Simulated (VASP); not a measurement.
TaAs:

```
Ta As
1.0
    -1.72181    1.72181    5.86794
     1.72181   -1.72181    5.86794
     1.72181    1.72181   -5.86794
Ta As
2 2
Cartesian
  1.7218 0.0000 5.8676
  0.0000 0.0000 8.8015
  1.7218 0.0000 0.9698
  0.0000 0.0000 3.9037
```

| Property | Result |
| --- | --- |
| Program | VASP 6.6.1 |
| Task | relaxation of cell and atoms |
| Functional | PBE |
| Potentials or basis | VASP PAW PBE potentials, release 64 (Ta_pv, As) |
| Cutoff | 500 eV |
| k mesh | 18 × 18 × 18 |
| Occupations | gaussian, width 0.1 eV |
| Spin | no spin polarisation |

At the start: pressure 2.6 GPa; volume 17.40 Å³/atom.

Question: How do energy, volume and symmetry change on relaxing?

Answer: Over 7 steps the energy falls by 2.1 meV/atom and the volume is 17.64 Å³/atom (+1.4 %); space group I4_1md (No. 109, to 0.1 Å) before and after.

The path:
| step | energy change (eV) | largest force (eV/Å) | pressure (GPa) | volume (Å³) |
| --- | --- | --- | --- | --- |
| 1 | 0.0000 | 0.0252 | 2.57 | 69.59 |
| 2 | 0.0190 | 0.0157 | -4.48 | 72.43 |
| 3 | -0.0082 | 0.0228 | -0.07 | 70.58 |
| 4 | -0.0082 | 0.0229 | -0.01 | 70.56 |
| 5 | -0.0085 | 0.0159 | 0.02 | 70.53 |
| 6 | -0.0085 | 0.0101 | 0.04 | 70.51 |
| 7 | -0.0085 | 0.0038 | -0.08 | 70.55 |

Final structure:
```
Ta As
1.0
    -1.73329    1.73329    5.87098
     1.73329   -1.73329    5.87098
     1.73329    1.73329   -5.87098
Ta As
2 2
Direct
  0.50020 0.00020 0.50000
  0.75020 0.75020 0.00000
  0.08240 0.58240 0.50000
  0.33240 0.33240 0.00000
```

Time and hardware: the PBE cell relaxation behind this (4 atoms in its input) took 59 min of wall time on one MPI rank of AMD EPYC 9R45 (Zen 5). The command was `mpirun -np 1 vasp_std > vasp.out`. The host was shared, so the time is rough.
